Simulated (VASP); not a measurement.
# PbO in VASP: single point with LDA

Aim: the single point of PbO with LDA.

All numbers are computed with VASP 6.6.1; they aren't measurements. Logs are shortened: lines on timing, memory, paths and dates and some standing lists are left out, and cuts for length are marked.

## (1) The cell of the first run

The cell holds a sublattice, 2 atoms: a = 4.847 Å, b = 4.847 Å, c = 4.847 Å, α = 90.00°, β = 90.00°, γ = 90.00°.

## (2) Single point, LDA, collinear spin, ferromagnetic start

The input, INCAR:

```
ALGO = Normal
EDIFF = 1E-6
ENCUT = 520
GGA_COMPAT = False
ISIF = 2
ISMEAR = 0
ISPIN = 2
LASPH = True
LCHARG = False
LORBIT = 11
LREAL = False
LWAVE = False
MAGMOM = 0 1
NBANDS = 21
NELM = 200
PREC = Accurate
SIGMA = 0.1
```

The input, KPOINTS:

```
k-points
0
Gamma
  6 6 6
```

The input, POSCAR:

```
PbO
1.0
    4.8470000000      0.0000000000      0.0000000000
    0.0000000000      4.8470000000      0.0000000000
    0.0000000000      0.0000000000      4.8470000000
Pb O
1 1
Direct
    0.0000000000      0.0000000000      0.0000000000
    0.5000000000      0.5000000000      0.5000000000
```

Potentials or basis: VASP PAW LDA potentials, release 64 (Pb_d, O).

Started as:

```sh
cat potpaw_LDA.64/Pb_d/POTCAR potpaw_LDA.64/O/POTCAR > POTCAR
mpirun -np 1 vasp_std > vasp.out
```

OUTCAR:

```text
EDIFF = 1E-6
   ENCUT = 520
   ISIF = 2
   ISMEAR = 0
   ISPIN = 2
   LASPH = True
   LORBIT = 11
   LREAL = False
   NELM = 200
   PREC = Accurate

 ion  position               nearest neighbor table
   1  0.000  0.000  0.000-
   2  0.500  0.500  0.500-

  LATTYP: Found a simple cubic cell.
 ALAT       =     4.8470000000

  Lattice vectors:

 A1 = (   4.8470000000,   0.0000000000,   0.0000000000)
 A2 = (   0.0000000000,   4.8470000000,   0.0000000000)
 A3 = (   0.0000000000,   0.0000000000,   4.8470000000)

Analysis of symmetry for initial positions (statically):
=====================================================================
 Subroutine PRICEL returns:
 Original cell was already a primitive cell.

 Routine SETGRP: Setting up the symmetry group for a
 simple cubic supercell.

 Subroutine GETGRP returns: Found 48 space group operations
 (whereof 48 operations were pure point group operations)
 out of a pool of 48 trial point group operations.

The static configuration has the point symmetry O_h .

Analysis of symmetry for dynamics (positions and initial velocities):
=====================================================================
 Subroutine PRICEL returns:
 Original cell was already a primitive cell.

 Routine SETGRP: Setting up the symmetry group for a
 simple cubic supercell.

 Subroutine GETGRP returns: Found 48 space group operations
 (whereof 48 operations were pure point group operations)
 out of a pool of 48 trial point group operations.

The dynamic configuration has the point symmetry O_h .

Analysis of structural, dynamic, and magnetic symmetry:
=====================================================================
 Subroutine PRICEL returns:
 Original cell was already a primitive cell.

 Routine SETGRP: Setting up the symmetry group for a
 simple cubic supercell.

 Subroutine GETGRP returns: Found 48 space group operations
 (whereof 48 operations were pure point group operations)
 out of a pool of 48 trial point group operations.

The overall configuration has the point symmetry O_h .

 Subroutine INISYM returns: Found 48 space group operations
 (whereof 48 operations are pure point group operations),
 and found     1 'primitive' translations

----------------------------------------------------------------------------------------

                                     Primitive cell

  volume of cell :     113.8726

  direct lattice vectors                    reciprocal lattice vectors
     4.847000000  0.000000000  0.000000000     0.206313183  0.000000000  0.000000000
     0.000000000  4.847000000  0.000000000     0.000000000  0.206313183  0.000000000
     0.000000000  0.000000000  4.847000000     0.000000000  0.000000000  0.206313183

  length of vectors
     4.847000000  4.847000000  4.847000000     0.206313183  0.206313183  0.206313183

  position of ions in fractional coordinates (direct lattice)
     0.000000000  0.000000000  0.000000000
     0.500000000  0.500000000  0.500000000

  ion indices of the primitive-cell ions
   primitive index   ion index
                 1           1
                 2           2

----------------------------------------------------------------------------------------

 KPOINTS: k-points

Automatic generation of k-mesh.
 Grid dimensions read from file:
 generate k-points for:    6    6    6

 Generating k-lattice:

  Cartesian coordinates                     Fractional coordinates (reciprocal lattice)
     0.034385531  0.000000000  0.000000000     0.166666667  0.000000000  0.000000000
     0.000000000  0.034385531  0.000000000     0.000000000  0.166666667  0.000000000
     0.000000000  0.000000000  0.034385531     0.000000000  0.000000000  0.166666667

  Length of vectors
     0.034385531  0.034385531  0.034385531

  Shift w.r.t. Gamma in fractional coordinates (k-lattice)
     0.000000000  0.000000000  0.000000000

 Subroutine IBZKPT returns following result:
 ===========================================

 Found     20 irreducible k-points:

 Following reciprocal coordinates:
            Coordinates               Weight
  0.000000  0.000000  0.000000      1.000000
  0.166667  0.000000  0.000000      6.000000
  0.333333  0.000000  0.000000      6.000000
  0.500000  0.000000  0.000000      3.000000
  0.166667  0.166667  0.000000     12.000000
  0.333333  0.166667  0.000000     24.000000
[... 12 lines left out ...]
  0.500000  0.500000  0.333333      6.000000
  0.500000  0.500000  0.500000      1.000000
   k-points           NKPTS =     20   k-points in BZ     NKDIM =     20   number of bands    NBANDS=     21
   number of dos      NEDOS =    301   number of ions     NIONS =      2
   total plane-waves  NPLWV =  46656
   dimension x,y,z NGX =    36 NGY =   36 NGZ =   36
   dimension x,y,z NGXF=    72 NGYF=   72 NGZF=   72
   ions per type =               1   1
   NGX,Y,Z   is equivalent  to a cutoff of  12.35, 12.35, 12.35 a.u.
   NGXF,Y,Z  is equivalent  to a cutoff of  24.70, 24.70, 24.70 a.u.
 SYSTEM =  unknown system
   PREC   = accura    normal or accurate (medium, high low for compatibility)
   ISTART =      0    job   : 0-new  1-cont  2-samecut
   ICHARG =      2    charge: 1-file 2-atom 10-const
   ISPIN  =      2    spin polarized calculation?
   LNONCOLLINEAR =      F non collinear calculations
   LSORBIT =      F    spin-orbit coupling
   LASPH  =      T    aspherical Exc in radial PAW
   ENCUT  =  520.0 eV  38.22 Ry    6.18 a.u.   9.01  9.01  9.01*2*pi/ulx,y,z
   NELM   =    200;   NELMIN=  2; NELMDL= -5     # of ELM steps
   EDIFF  = 0.1E-05   stopping-criterion for ELM
   LREAL  =      F    real-space projection
   EDIFFG = 0.1E-04   stopping-criterion for IOM
   NSW    =      0    number of steps for IOM
   IBRION =     -1    ionic relax: 0-MD 1-quasi-New 2-CG
   NFREE  =      0    steps in history (QN), initial steepest desc. (CG)
   ISIF   =      2    stress and relaxation
   ISYM   =      2    0-nonsym 1-usesym 2-fastsym
   POTIM  = 0.5000    time-step for ionic-motion
   TEBEG  =    0.0;   TEEND  =   0.0 temperature during run
   PSTRESS=    0.0 pullay stress
   NELECT =      20.0000    total number of electrons
   NUPDOWN=      -1.0000    fix difference up-down
   EMIN   =  10.00;   EMAX   =-10.00  energy-range for DOS
   EFERMI =   0.00;   METHOD = LEGACY
   ISMEAR =     0;   SIGMA  =   0.10  broadening in eV -4-tet -1-fermi 0-gaus
   EFERMI_NEDOS =   21; number of points for ismear=-14 and -15
   IALGO  =     38    algorithm
   IMIX   =      4    mixing-type and parameters
     AMIX     =   0.40;   BMIX     =  1.00
     AMIX_MAG =   1.60;   BMIX_MAG =  1.00
  volume/ion in A,a.u.               =      56.94       384.22
  Fermi-wavevector in a.u.,A,eV,Ry     =   0.916808  1.732516 11.436203  0.840537
  Thomas-Fermi vector in A             =   2.041706
   LORBIT       =     11    0 simple, 1 ext, 2 COOP (PROOUT), +10 PAW based schemes
   GGA     = CA    functional components
   LHFCALC =     F    Hartree Fock is set to
   AEXX    =    0.0000 exact exchange contribution
   IVDW    =     0    specifies the selected vdW correction
   LEPSILON=     F    determine dielectric tensor
   LRPA    =     F    only Hartree local field effects (RPA)
 spin polarized calculation
 Gauss-broadening in eV      SIGMA  =   0.10
  energy-cutoff  :      520.00
  volume of cell :      113.87
 maximum number of plane-waves:      3112
   NGX = 19   NGY = 19   NGZ = 19

 number of electron      20.0000004 magnetization      -0.0001201

 number of electron      20.0000004 magnetization       0.0000077

 Free energy of the ion-electron system (eV)
  ---------------------------------------------------
  ext. energy  EPLUGINS =         0.00000000
  ---------------------------------------------------
  free energy    TOTEN  =        -4.81557268 eV

  energy without entropy =       -4.80917868  energy(sigma->0) =       -4.81237568

 E-fermi :  -1.5908     XC(G=0):  -6.3698

 val. band max:       -1.6900732523   @ k =   0.5000   0.5000   0.0000
 cond. band min:      -1.5010907611   @ k =   0.3333   0.0000   0.0000
 fundamental gap:      0.1889824912
 Fermi energy:        -1.5908323168

 spin component 1

 k-point     1 :       0.0000    0.0000    0.0000
  band No.  band energies     occupation
      1     -19.7400      1.00000
      2     -19.7400      1.00000
      3     -19.7237      1.00000
      4     -19.7237      1.00000
      5     -19.7237      1.00000
      6     -15.9918      1.00000
[... 13 lines left out ...]
     20      10.0198      0.00000
     21      10.0198      0.00000
[... 433 lines left out ...]
 k-point    20 :       0.5000    0.5000    0.5000
  band No.  band energies     occupation
      1     -19.7296      1.00000
      2     -19.7296      1.00000
      3     -19.7267      1.00000
      4     -19.7267      1.00000
      5     -19.7267      1.00000
      6     -15.9772      1.00000
[... 13 lines left out ...]
     20      10.0872      0.00000
     21      12.6258      0.00000
 Fermi energy:        -1.5908323168

 spin component 2

 k-point     1 :       0.0000    0.0000    0.0000
  band No.  band energies     occupation
      1     -19.7401      1.00000
      2     -19.7401      1.00000
      3     -19.7237      1.00000
      4     -19.7237      1.00000
      5     -19.7237      1.00000
      6     -15.9912      1.00000
[... 13 lines left out ...]
     20      10.0198      0.00000
     21      10.0198      0.00000
[... 433 lines left out ...]
 k-point    20 :       0.5000    0.5000    0.5000
  band No.  band energies     occupation
      1     -19.7296      1.00000
      2     -19.7296      1.00000
      3     -19.7268      1.00000
      4     -19.7268      1.00000
      5     -19.7268      1.00000
      6     -15.9766      1.00000
[... 13 lines left out ...]
     20      10.0870      0.00000
     21      12.6258      0.00000

------------------------ aborting loop because EDIFF is reached ----------------------------------------

  FORCE on cell =-STRESS in cart. coord.  units (eV):
  Direction    XX          YY          ZZ          XY          YZ          ZX
  --------------------------------------------------------------------------------------
  -------------------------------------------------------------------------------------
  Total       -4.7993740     -4.7993740     -4.7993740      0.0000000      0.0000000     -0.0000000
  in kB      -67.5267922    -67.5267922    -67.5267922      0.0000000      0.0000000     -0.0000000
  external PRESSURE =     -67.5267922 kB  Pullay stress =       0.0000000 kB

 VOLUME and BASIS-vectors are now :
 -----------------------------------------------------------------------------
  energy-cutoff  :      520.00
  volume of cell :      113.87
      direct lattice vectors                 reciprocal lattice vectors
     4.847000000  0.000000000  0.000000000     0.206313183  0.000000000  0.000000000
     0.000000000  4.847000000  0.000000000     0.000000000  0.206313183  0.000000000
     0.000000000  0.000000000  4.847000000     0.000000000  0.000000000  0.206313183

 POSITION                                       TOTAL-FORCE (eV/Angst)
 -----------------------------------------------------------------------------------
      0.00000      0.00000      0.00000         0.000000      0.000000      0.000000
      2.42350      2.42350      2.42350         0.000000      0.000000      0.000000
 -----------------------------------------------------------------------------------
    total drift:                                0.000000      0.000000      0.000000

  FREE ENERGIE OF THE ION-ELECTRON SYSTEM (eV)
  ---------------------------------------------------
  free  energy   TOTEN  =        -4.8155726827 eV

  energy  without entropy=       -4.8091786844  energy(sigma->0) =       -4.81237568

 total charge

# of ion       s       p       d       tot
------------------------------------------
    1        1.469   0.375   9.809  11.652
    2        1.589   3.049   0.000   4.638
--------------------------------------------------
tot          3.057   3.424   9.809  16.290

 magnetization (x)

# of ion       s       p       d       tot
------------------------------------------
    1       -0.000  -0.000   0.000  -0.000
    2        0.000   0.001   0.000   0.001
--------------------------------------------------
tot          0.000   0.000   0.000   0.000
```

It took 69 s on 1 thread of Intel Xeon (Emerald Rapids), shared host; peak memory 0.23 GiB.

What came out:

```
Free energy                                           : -4.8156 eV
Pressure                                              : -6.8 GPa
Band gap on the k mesh                                : zero (filled and empty bands overlap)
Net moment                                            : 0.00 μB per cell
Valence electrons inside the program's atomic spheres : Pb 11.65; O 4.64
```

Levels at points of the mesh, in eV from the Fermi level:
Spin up:
```csv
k point,band 8,band 9,band 10,band 11,band 12,band 13
"(0.00, 0.00, 0.00)",-0.26,-0.26,-0.26,1.49,1.49,1.49
"(0.50, 0.00, 0.00)",-0.36,-0.28,-0.12,-0.12,1.47,1.47
"(0.50, 0.50, 0.00)",-0.87,-0.87,-0.10,0.70,0.70,1.67
"(0.50, 0.50, 0.50)",-0.29,-0.29,-0.29,0.16,0.16,0.16
```
Spin down:
```
           k point  band 8  band 9  band 10  band 11  band 12  band 13
(0.00, 0.00, 0.00)   -0.26   -0.26    -0.26     1.49     1.49     1.49
(0.50, 0.00, 0.00)   -0.36   -0.28    -0.12    -0.12     1.47     1.47
(0.50, 0.50, 0.00)   -0.87   -0.87    -0.10     0.70     0.70     1.67
(0.50, 0.50, 0.50)   -0.29   -0.29    -0.29     0.16     0.16     0.16
```

Caveat: spin-orbit coupling is left out, which moves the levels of the heavy elements.

The gap in the log of VASP goes by the Fermi energy; the results here count the filled bands.